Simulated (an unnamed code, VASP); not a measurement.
# TaN in VASP and in the unnamed code

Contents of INCAR:

```
SYSTEM = TaN
  PREC = Accurate
  ENCUT = 520
  EDIFF = 1E-6
  ISMEAR = 0
  SIGMA = 0.15
  LREAL = .False.
  LASPH = .True.
  NELM = 80
  ALGO = Normal
  ISIF = 2
  LWAVE = .False.
  LCHARG = .True.
  GGA = PS
  LELF = .True.
  LVHAR = .True.
  NBANDS = 15
```

Contents of KPOINTS:

```
Automatic mesh
0
Gamma
  18 18 18
  0 0 0
```

Contents of POSCAR:

```
TaN
1.0
    0.0000000000      2.2879500000      2.1790000000
    2.0700500000      0.0000000000      2.1790000000
    2.0700500000      2.2879500000      0.0000000000
Ta N
1 1
Direct
    0.5000000000      0.5000000000      0.5000000000
    0.0000000000      0.0000000000      0.0000000000
```

Input for the unnamed code:

```yaml
crystal:
  lattice:
    - [0.0, 2.28795, 2.179]
    - [2.07005, 0.0, 2.179]
    - [2.07005, 2.28795, 0.0]
  atoms:
    - { symbol: Ta, position: [0.5, 0.5, 0.5] }
    - { symbol: "N", position: [0.0, 0.0, 0.0] }
basis:
  ecutwfc: 420
kpoints:
  mp_grid: { grid: [18, 18, 18] }
hamiltonian:
  xc: pbesol
scf:
  occupations: { method: gaussian, width: 0.15 }
output:
  forces: true
  stress: true
  eigenvalues: true
  write_density: true
  write_potential: true
  elf: true
  volumetric_format: npy
```

Change from the starting cell: strain -0.0500 x Voigt [1, -1, 0, 0, 0, 0], atoms carried along.

Alike in both runs: task single point; functional PBEsol; k mesh 18 × 18 × 18; occupations gaussian, width 0.15 eV; no spin polarisation.

|  | VASP | unnamed code |
| --- | --- | --- |
| version | VASP 6.6.1 | unnamed code |
| potentials or method | VASP PAW PBE potentials, release 64 (Ta_pv, N) | scalar-relativistic, plane waves, PAW |
| plane-wave cutoff (eV) | 520 | 420 |
| valence electrons in the cell | 16 | 18 |

```csv
,VASP,unnamed code,unnamed code less VASP
gap on the k mesh at the Fermi level (eV),none,none,-
pressure (GPa),13.6,12.4,-1.15
"traceless stress, the component that is largest in VASP (GPa)",35.46,35.09,-0.369
```

VASP's potentials were made for PBE, not for PBEsol. A gap of «none» marks a metal or a gap that the smearing closes. With one functional, cell and mesh, what is left measures potentials, basis and numerics. VASP's potentials hold 16 valence electrons a cell and the unnamed code's 18, so a difference there can come from the potentials and not from the codes.

Spin-orbit coupling is off throughout.

Cost of the runs:

|  | VASP | unnamed code |
| --- | --- | --- |
| wall time | not given | 17 s |
| run on | 1 core | 1 thread |
| processor | Intel Xeon Platinum 8488C (Sapphire Rapids) | Intel Xeon Platinum 8488C (Sapphire Rapids) |
| launch command | `mpirun -np 1 vasp_std > vasp.out` | `dft run input.yaml --threads 1 --pin off --max-ram 2560MiB --backend cpu --events-out ev --progress --plain --runs-dir out` |

Each time is that of a single run on a shared host, so it is rough. A run may also have computed things that aren't shown. The unnamed code was a development build.
